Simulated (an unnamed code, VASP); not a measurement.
**AgBr: VASP beside the unnamed code**

```xyz
2
Lattice="0.0000 2.9302 2.9302 2.9302 0.0000 2.9302 2.9302 2.9302 0.0000" Properties=species:S:1:pos:R:3 pbc="T T T"
Ag    0.0000    0.0000    0.0000
Br    2.9302    2.9302    2.9302
```

Change from the starting cell: functional pbe, volume scaled by 1.04.

Alike in both runs: task single point; functional PBE; k mesh 7 × 7 × 7; occupations fermi-dirac, width 0.02 eV; no spin polarisation.

```csv
,VASP,unnamed code
version,VASP 6.6.1,unnamed code
potentials or method,"VASP PAW PBE potentials, release 64 (Ag, Br), cutoff 500 eV","all-electron LAPW, scalar-relativistic"
```

```tsv
	VASP	unnamed code	unnamed code less VASP
gap on the k mesh at the Fermi level (eV)	0.76	0.76	+0.002
pressure (GPa)	-0.4	-0.4	+0.04
```

The unnamed code ran all-electron here, and VASP with PAW potentials.
